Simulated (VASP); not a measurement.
Si4C:

```
Si C
1.0
     4.79844    0.00000    0.00000
    -2.39922    4.15557    0.00000
     0.00000    0.00000    3.73711
Si C
4 1
Direct
  0.00000 0.00000 0.00000
  0.64793 0.00000 0.00000
  0.00000 0.64793 0.00000
  0.35207 0.35207 0.00000
  0.00000 0.00000 0.50000
```

The cell was generated, and may not be a known phase.

| Quantity | Value |
| --- | --- |
| Program | VASP 6.6.1 |
| Task | relaxation of cell and atoms |
| Functional | PBE |
| Potentials or basis | VASP PAW PBE potentials, release 64 (Si, C) |
| Cutoff | 600 eV |
| k mesh | 6 × 6 × 6 |
| Occupations | gaussian, width 0.1 eV |
| Spin | no spin polarisation |

At the start: pressure 79.9 GPa; volume 14.90 Å³/atom.

**Question.** Where does the relaxation end?

**Answer.** Over 17 steps the energy falls by 3003.6 meV/atom and the volume is 16.25 Å³/atom (+9.0 %); space group P-62m (No. 189, to 0.1 Å) before, P6/mmm (No. 191, to 0.1 Å).

The path:
```
step  energy change (eV)  largest force (eV/Å)  pressure (GPa)  volume (Å³)
   1              0.0000               22.2588           79.91        74.52
   2             -8.6460                0.6750          -11.45       177.61
   3             -9.2148                0.5997          -12.07       167.56
   4             -9.7780                0.5164          -12.62       158.44
   5            -13.2882                0.1347          -13.20       112.38
   6            -14.5475                0.4911           -5.29        92.43
   7            -14.5464                0.5407           -4.95        92.06
   8            -14.7820                0.6683           -0.74        85.83
   9            -14.7936                0.7120            0.64        84.32
  10            -14.8567                0.5433            0.15        83.99
  11            -14.9652                0.2014           -0.59        82.99
  12            -14.9542                0.2226            1.58        81.01
  13            -14.9944                0.0454           -0.31        82.16
  14            -15.0040                0.0108           -0.10        81.18
  15            -15.0176                0.0158           -0.37        81.61
  16            -15.0174                0.0107            0.49        80.80
  17            -15.0180                0.0136            0.02        81.23
```

Final structure:
```
CELL_PARAMETERS angstrom
5.16300 0.00000 0.00000
-2.58150 4.47129 0.00000
0.00000 0.00000 3.51891
ATOMIC_POSITIONS crystal
Si 0.00000 0.00000 0.00000
Si 0.50111 0.00000 0.00000
Si 0.00000 0.50111 0.00000
Si 0.49889 0.49889 0.00000
C 0.00000 0.00000 0.50000
```

Cost: the PBE cell relaxation behind this (5 atoms in its input) needed 5.6 min of wall time on one MPI rank of Intel Xeon Platinum 8259CL (Skylake/Cascade Lake). Launch command: `mpirun -np 1 vasp_std > vasp.out`. The host was shared with other jobs, which can slow a run.
